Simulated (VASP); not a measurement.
Runs of VASP 6.6.1 on BeS. The structure is that of space group Fm-3m (No. 225), or close to it. The cells are those of the table. 

```csv
level,cell,k mesh,cutoff (eV),smearing,grid for exact exchange (PRECFOCK),share of exact exchange,screening parameter,gap on the mesh (eV),pressure (GPa)
PBE,"a = 3.278, b = 3.278, c = 3.294 Å, angles 59.8, 59.8, 60.3°, 2 atoms",10 × 10 × 10,600,fermi-dirac 0.02 eV,-,-,-,0.96,-1.0
PBE,"a = 3.277 Å, angles 60.0°, 2 atoms",6 × 6 × 6,600,gaussian 0.01 eV,-,-,-,0.98,(c)
r2SCAN,"a = 3.375 Å, angles 60.0°, 2 atoms",10 × 10 × 10,660,gaussian 0.01 eV,-,-,-,1.33,-8.4
PBE,"a = 3.228, b = 3.228, c = 3.277 Å, angles 59.5, 59.5, 61.0°, 2 atoms",6 × 6 × 6,600,gaussian 0.01 eV,-,-,-,0.79,3.4
HSE06,"a = 3.195 Å, angles 60.0°, 2 atoms",6 × 6 × 6,520,gaussian 0.01 eV,Normal,0.25,0.2079 1/Å,1.79,7.5
PBE,"a = 3.195 Å, angles 60.0°, 2 atoms",6 × 6 × 6,600,gaussian 0.01 eV,-,-,-,1.02,9.2
PBE,"a = 3.278, b = 3.278, c = 3.294 Å, angles 59.8, 59.8, 60.3°, 2 atoms",6 × 6 × 6,600,gaussian 0.01 eV,-,-,-,0.91,-0.8
PBE,"a = 3.375 Å, angles 60.0°, 2 atoms",6 × 6 × 6,600,gaussian 0.01 eV,-,-,-,0.92,-8.2
PBE,"a = 3.195 Å, angles 60.0°, 2 atoms",10 × 10 × 10,600,fermi-dirac 0.02 eV,-,-,-,(b),8.9
PBE,"a = 3.266 Å, angles 60.2°, 2 atoms",10 × 10 × 10,600,fermi-dirac 0.02 eV,-,-,-,(a),0.1
PBE,"a = 3.266 Å, angles 60.2°, 2 atoms",6 × 6 × 6,600,gaussian 0.01 eV,-,-,-,0.97,0.3
PBE,"a = 3.375 Å, angles 60.0°, 2 atoms",10 × 10 × 10,600,fermi-dirac 0.02 eV,-,-,-,0.97,-8.4
```

Alike in all rows: task single point; potentials or basis VASP PAW PBE potentials, release 64 (Be, S); no spin polarisation.

**Question.** Fill in the values left out.

**Answer.** (a) 1.01; (b) 1.07; (c) -0.2.

Caveats: the structure was generated, so it needn't be the stable form of BeS; the cell stands under pressure (at least some runs); the cell stands under tension (at least some runs); the PAW data sets were made with another functional, which shifts forces and pressure a little (at least some runs); semilocal functionals underestimate gaps, and a narrow one can read as zero (at least some runs).

A k mesh can miss the band edges.

Wall times with 2 atoms in the input: PBE single point (10 runs), 3.7 to 18 s each; r2SCAN single point, 40 s; HSE06 single point, 3.2 min. They ran on one MPI rank of Intel Xeon Platinum 8488C (Sapphire Rapids). Launch command: `mpirun -np 1 vasp_std > vasp.out`. This isn't a like-for-like benchmark. The hosts were shared with other jobs.
